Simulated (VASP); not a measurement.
# AlP in VASP: a series of runs

AlP is run at these levels: PBE+D3(BJ); tasks: single point.

All numbers are computed with VASP 6.6.1; they aren't measurements. Logs are shortened: lines on timing, memory, paths and dates and some standing lists are left out, and cuts for length are marked.

## 1. The cell of the first run

The cell holds a slab with vacuum, 4 atoms: a = 3.926 Å, b = 3.926 Å, c = 17.518 Å, α = 90.00°, β = 90.00°, γ = 120.00°.

## 2. Single point, PBE+D3(BJ) (layers slid over each other)

The input, INCAR:

```
PREC     = Accurate       # precision mode
ENCUT    = 400            # plane-wave cutoff, eV
EDIFF    = 1E-6           # SCF threshold, eV
ISMEAR   = 0              # smearing method
SIGMA    = 0.05           # smearing width, eV
LREAL    = False          # projectors in reciprocal space
LASPH    = True           # aspherical terms in the spheres
NELM     = 120            # most SCF steps
ALGO     = Normal         # electronic algorithm
ISIF     = 2              # what is computed and relaxed
LWAVE    = False          # write WAVECAR
LCHARG   = False          # write CHGCAR
LDIPOL   = True         
IDIPOL   = 3            
DIPOL    = 0.5 0.5 0.377
GGA      = PE             # functional
IVDW     = 12             # dispersion correction
NBANDS   = 16             # bands
GGA_COMPAT= False        
NELMDL   = -8
```

The input, KPOINTS:

```
Automatic mesh
0
Gamma
  9 9 1
```

The input, POSCAR:

```
AlP
1.0
    3.9263056458      0.0000000000      0.0000000000
   -1.9631528229      3.4002804323      0.0000000000
    0.0000000000      0.0000000000     17.5175017991
Al P
2 2
Direct
    0.3333333333      0.6666666667      0.2573854966
    0.3333333333      1.1666666667      0.4976452635
    0.6666666667      0.3333333333      0.2568859448
    0.0000000000      1.5000000000      0.4971457117
```

Potentials or basis: VASP PAW PBE potentials, release 64 (Al, P).

Run with:

```console
cat potpaw_PBE.64/Al/POTCAR potpaw_PBE.64/P/POTCAR > POTCAR
mpirun -np 1 vasp_std > vasp.out
```

OUTCAR:

```text
PREC = Accurate
   ENCUT = 400
   EDIFF = 1E-6
   ISMEAR = 0
   LREAL = False
   LASPH = True
   NELM = 120
   ISIF = 2
   GGA = PE
   IVDW = 12
   NELMDL = -8
 IVDW          = 12

 ion  position               nearest neighbor table
   1  0.333  0.667  0.257-   3 2.27   3 2.27   3 2.27
   2  0.333  0.167  0.498-   4 2.27   4 2.27   4 2.27
   3  0.667  0.333  0.257-   1 2.27   1 2.27   1 2.27
   4  0.000  0.500  0.497-   2 2.27   2 2.27   2 2.27

  LATTYP: Found a hexagonal cell.
 ALAT       =     3.9263056458
 C/A-ratio  =     4.4615736469

  Lattice vectors:

 A1 = (   3.9263056458,   0.0000000000,   0.0000000000)
 A2 = (  -1.9631528229,   3.4002804323,   0.0000000000)
 A3 = (   0.0000000000,   0.0000000000,  17.5175017991)

Analysis of symmetry for initial positions (statically):
=====================================================================
 Subroutine PRICEL returns:
 Original cell was already a primitive cell.

 Routine SETGRP: Setting up the symmetry group for a
 hexagonal supercell.

 Subroutine GETGRP returns: Found  2 space group operations
 (whereof  2 operations were pure point group operations)
 out of a pool of 24 trial point group operations.

The static configuration has the point symmetry C_1h.

Analysis of symmetry for dynamics (positions and initial velocities):
=====================================================================
 Subroutine PRICEL returns:
 Original cell was already a primitive cell.

 Routine SETGRP: Setting up the symmetry group for a
 hexagonal supercell.

 Subroutine GETGRP returns: Found  2 space group operations
 (whereof  2 operations were pure point group operations)
 out of a pool of 24 trial point group operations.

The dynamic configuration has the point symmetry C_1h.

 Subroutine INISYM returns: Found  2 space group operations
 (whereof  2 operations are pure point group operations),
 and found     1 'primitive' translations

----------------------------------------------------------------------------------------

                                     Primitive cell

  volume of cell :     233.8681

  direct lattice vectors                    reciprocal lattice vectors
     3.926305646  0.000000000  0.000000000     0.254692347  0.147046695  0.000000000
    -1.963152823  3.400280432  0.000000000     0.000000000  0.294093390  0.000000000
     0.000000000  0.000000000 17.517501799     0.000000000  0.000000000  0.057085766

  length of vectors
     3.926305646  3.926305646 17.517501799     0.294093390  0.294093390  0.057085766

  position of ions in fractional coordinates (direct lattice)
     0.333333333  0.666666667  0.257385497
     0.333333333  0.166666667  0.497645263
     0.666666667  0.333333333  0.256885945
     0.000000000  0.500000000  0.497145712

  ion indices of the primitive-cell ions
   primitive index   ion index
                 1           1
                 2           2
                 3           3
                 4           4

----------------------------------------------------------------------------------------

 KPOINTS: Automatic mesh

Automatic generation of k-mesh.
 Grid dimensions read from file:
 generate k-points for:    9    9    1

 Generating k-lattice:

  Cartesian coordinates                     Fractional coordinates (reciprocal lattice)
     0.028299150  0.016338522  0.000000000     0.111111111  0.000000000  0.000000000
     0.000000000  0.032677043  0.000000000     0.000000000  0.111111111  0.000000000
     0.000000000  0.000000000  0.057085766     0.000000000  0.000000000  1.000000000

  Length of vectors
     0.032677043  0.032677043  0.057085766

  Shift w.r.t. Gamma in fractional coordinates (k-lattice)
     0.000000000  0.000000000  0.000000000

 Subroutine IBZKPT returns following result:
 ===========================================

 Found     25 irreducible k-points:

 Following reciprocal coordinates:
            Coordinates               Weight
  0.000000  0.000000  0.000000      1.000000
  0.111111 -0.000000  0.000000      2.000000
  0.000000  0.111111  0.000000      4.000000
  0.222222 -0.000000  0.000000      2.000000
  0.000000  0.222222  0.000000      4.000000
  0.333333 -0.000000  0.000000      2.000000
[... 16 lines left out ...]
 -0.222222 -0.444444  0.000000      4.000000
  0.444444  0.333333  0.000000      4.000000
   k-points           NKPTS =     25   k-points in BZ     NKDIM =     25   number of bands    NBANDS=     16
   number of dos      NEDOS =    301   number of ions     NIONS =      4
   total plane-waves  NPLWV =  94080
   dimension x,y,z NGX =    28 NGY =   28 NGZ =  120
   dimension x,y,z NGXF=    56 NGYF=   56 NGZF=  240
   ions per type =               2   2
   NGX,Y,Z   is equivalent  to a cutoff of  11.86, 11.86, 11.39 a.u.
   NGXF,Y,Z  is equivalent  to a cutoff of  23.71, 23.71, 22.78 a.u.
 SYSTEM =  unknown system
   PREC   = accura    normal or accurate (medium, high low for compatibility)
   ISTART =      0    job   : 0-new  1-cont  2-samecut
   ICHARG =      2    charge: 1-file 2-atom 10-const
   ISPIN  =      1    spin polarized calculation?
   LNONCOLLINEAR =      F non collinear calculations
   LSORBIT =      F    spin-orbit coupling
   LASPH  =      T    aspherical Exc in radial PAW
   ENCUT  =  400.0 eV  29.40 Ry    5.42 a.u.   6.40  6.40 28.57*2*pi/ulx,y,z
   NELM   =    120;   NELMIN=  2; NELMDL= -8     # of ELM steps
   EDIFF  = 0.1E-05   stopping-criterion for ELM
   LREAL  =      F    real-space projection
   EDIFFG = 0.1E-04   stopping-criterion for IOM
   NSW    =      0    number of steps for IOM
   IBRION =     -1    ionic relax: 0-MD 1-quasi-New 2-CG
   NFREE  =      0    steps in history (QN), initial steepest desc. (CG)
   ISIF   =      2    stress and relaxation
   ISYM   =      2    0-nonsym 1-usesym 2-fastsym
   POTIM  = 0.5000    time-step for ionic-motion
   TEBEG  =    0.0;   TEEND  =   0.0 temperature during run
   PSTRESS=    0.0 pullay stress
   NELECT =      16.0000    total number of electrons
   NUPDOWN=      -1.0000    fix difference up-down
   EMIN   =  10.00;   EMAX   =-10.00  energy-range for DOS
   EFERMI =   0.00;   METHOD = LEGACY
   ISMEAR =     0;   SIGMA  =   0.05  broadening in eV -4-tet -1-fermi 0-gaus
   EFERMI_NEDOS =   21; number of points for ismear=-14 and -15
   IALGO  =     38    algorithm
   IMIX   =      4    mixing-type and parameters
     AMIX     =   0.40;   BMIX     =  1.00
     AMIX_MAG =   1.60;   BMIX_MAG =  1.00
  volume/ion in A,a.u.               =      58.47       394.55
  Fermi-wavevector in a.u.,A,eV,Ry     =   0.669563  1.265290  6.099682  0.448314
  Thomas-Fermi vector in A             =   1.744815
   LORBIT       =      0    0 simple, 1 ext, 2 COOP (PROOUT), +10 PAW based schemes
   GGA     = PE    functional components
   LHFCALC =     F    Hartree Fock is set to
   AEXX    =    0.0000 exact exchange contribution
   IVDW    =    12    specifies the selected vdW correction
   LEPSILON=     F    determine dielectric tensor
   LRPA    =     F    only Hartree local field effects (RPA)
 non-spin polarized calculation
 Gauss-broadening in eV      SIGMA  =   0.05
  energy-cutoff  :      400.00
  volume of cell :      233.87
 maximum number of plane-waves:      4281
 NGX is ok and might be reduce to    28
   NGX = 13   NGY = 13   NGZ = 57

 number of electron      16.0000001 magnetization

 dipolmoment           0.000000      0.000000     -0.003526 electrons x Angstroem

 Free energy of the ion-electron system (eV)
  ---------------------------------------------------
  ext. energy  EPLUGINS =         0.00000000
  ---------------------------------------------------
  free energy    TOTEN  =       -18.67293319 eV

  energy without entropy =      -18.67293319  energy(sigma->0) =      -18.67293319

 E-fermi :  -1.4803     XC(G=0):  -4.2021

 val. band max:       -1.6990981084   @ k =   0.3333   0.3333   0.0000
 cond. band min:       0.3553696743   @ k =  -0.1111  -0.4444   0.0000
 fundamental gap:      2.0544677827
 Fermi energy:        -1.4802662904

 k-point     1 :       0.0000    0.0000    0.0000
  band No.  band energies     occupation
      1     -12.5419      2.00000
      2     -12.4308      2.00000
      3      -4.2485      2.00000
      4      -3.3149      2.00000
      5      -2.8204      2.00000
      6      -2.8196      2.00000
[... 8 lines left out ...]
     15       2.7229      0.00000
     16       3.0396      0.00000

 k-point     2 :       0.1111   -0.0000    0.0000
  band No.  band energies     occupation
      1     -12.4301      2.00000
      2     -12.3211      2.00000
      3      -4.1280      2.00000
      4      -3.6171      2.00000
      5      -3.5370      2.00000
      6      -3.1833      2.00000
[... 8 lines left out ...]
     15       3.1545      0.00000
     16       3.1729      0.00000

 k-point     3 :       0.0000    0.1111    0.0000
  band No.  band energies     occupation
      1     -12.4304      2.00000
      2     -12.3208      2.00000
      3      -4.1271      2.00000
      4      -3.6068      2.00000
      5      -3.5452      2.00000
      6      -3.1867      2.00000
[... 8 lines left out ...]
     15       3.1443      0.00000
     16       3.1905      0.00000

 k-point     4 :       0.2222   -0.0000    0.0000
  band No.  band energies     occupation
      1     -12.1123      2.00000
      2     -12.0106      2.00000
      3      -5.0022      2.00000
      4      -4.9063      2.00000
      5      -3.7360      2.00000
      6      -3.3285      2.00000
[... 8 lines left out ...]
     15       3.9905      0.00000
     16       4.2568      0.00000

 k-point     5 :       0.0000    0.2222    0.0000
  band No.  band energies     occupation
      1     -12.1139      2.00000
      2     -12.0091      2.00000
      3      -4.9951      2.00000
      4      -4.9073      2.00000
      5      -3.7482      2.00000
      6      -3.3116      2.00000
[... 8 lines left out ...]
     15       3.9792      0.00000
     16       4.2192      0.00000

 k-point     6 :       0.3333   -0.0000    0.0000
  band No.  band energies     occupation
      1     -11.6588      2.00000
      2     -11.5741      2.00000
      3      -6.2725      2.00000
      4      -6.1735      2.00000
      5      -3.6474      2.00000
      6      -3.5759      2.00000
[... 8 lines left out ...]
     15       4.9785      0.00000
     16       5.6039      0.00000
[... 267 lines left out ...]
 k-point    21 :      -0.2222    0.4444    0.0000
  band No.  band energies     occupation
      1     -11.4337      2.00000
      2     -11.3434      2.00000
      3      -6.4229      2.00000
      4      -6.3976      2.00000
      5      -4.5593      2.00000
      6      -4.5338      2.00000
[... 8 lines left out ...]
     15       4.3525      0.00000
     16       4.6197      0.00000

 k-point    22 :       0.3333    0.2222    0.0000
  band No.  band energies     occupation
      1     -11.0982      2.00000
      2     -11.0438      2.00000
      3      -6.9549      2.00000
      4      -6.8625      2.00000
      5      -5.0385      2.00000
      6      -4.9319      2.00000
[... 8 lines left out ...]
     15       4.5745      0.00000
     16       4.9125      0.00000

 k-point    23 :      -0.2222   -0.4444    0.0000
  band No.  band energies     occupation
      1     -11.1085      2.00000
      2     -11.0335      2.00000
      3      -6.9400      2.00000
      4      -6.8760      2.00000
      5      -5.0139      2.00000
      6      -4.9572      2.00000
[... 8 lines left out ...]
     15       4.4702      0.00000
     16       5.0316      0.00000

 k-point    24 :       0.4444    0.3333    0.0000
  band No.  band energies     occupation
      1     -11.1053      2.00000
      2     -11.0367      2.00000
      3      -6.9549      2.00000
      4      -6.8610      2.00000
      5      -5.0292      2.00000
      6      -4.9425      2.00000
[... 8 lines left out ...]
     15       4.6239      0.00000
     16       5.0061      0.00000

 [... further k-points ...]

------------------------ aborting loop because EDIFF is reached ----------------------------------------

 vacuum level on the upper side and lower side of the slab       (xc-potential included)        -0.135        -0.083

 Edisp (eV)   -0.66204

 E8    (eV) :    -0.2807

  FORCE on cell =-STRESS in cart. coord.  units (eV):
  Direction    XX          YY          ZZ          XY          YZ          ZX
  --------------------------------------------------------------------------------------
  -------------------------------------------------------------------------------------
  Total      -0.09002    -0.19191    -0.44841     0.08823     0.16917     0.29301
  in kB      -0.61673    -1.31471    -3.07198     0.60446     1.15893     2.00733
  external pressure =       -1.67 kB  Pullay stress =        0.00 kB

 VOLUME and BASIS-vectors are now :
 -----------------------------------------------------------------------------
  energy-cutoff  :      400.00
  volume of cell :      233.87
      direct lattice vectors                 reciprocal lattice vectors
     3.926305646  0.000000000  0.000000000     0.254692347  0.147046695  0.000000000
    -1.963152823  3.400280432  0.000000000     0.000000000  0.294093390  0.000000000
     0.000000000  0.000000000 17.517501799     0.000000000  0.000000000  0.057085766

 POSITION                                       TOTAL-FORCE (eV/Angst)
 -----------------------------------------------------------------------------------
     -0.00000      2.26685      4.50875         0.005769      0.003331      0.089847
      0.98158      0.56671      8.71750        -0.006171     -0.003563     -0.090370
      1.96315      1.13343      4.50000        -0.075455     -0.043564      0.011664
     -0.98158      1.70014      8.70875         0.075857      0.043796     -0.011141
 -----------------------------------------------------------------------------------
    total drift:                               -0.000000      0.000000     -0.000003

  FREE ENERGIE OF THE ION-ELECTRON SYSTEM (eV)
  ---------------------------------------------------
  free  energy   TOTEN  =       -19.3349719108 eV

  energy  without entropy=      -19.3349719108  energy(sigma->0) =      -19.33497191

 vacuum level on the upper side and lower side of the slab         3.374         3.430
```

Run time: 2.5 min. Hardware: 1 thread of Intel Xeon 8481C, shared host; peak memory 0.31 GiB.

What came out:

| Property | Result |
| --- | --- |
| Free energy | -19.3350 eV |
| Largest force | 0.091 eV/Å |
| Band gap on the k mesh | 2.05 eV (least direct gap 2.17 eV) |
| Dispersion energy per atom | -0.166 eV |

Forces in eV/Å, atoms in the order of the input:
```
Al   0.006  0.003  0.090
Al  -0.006 -0.004 -0.090
P   -0.075 -0.044  0.012
P    0.076  0.044 -0.011
```

Caveat: the cell differs from its parent crystal (layers slid over each other).

(Part 1 of 2 ends here.)
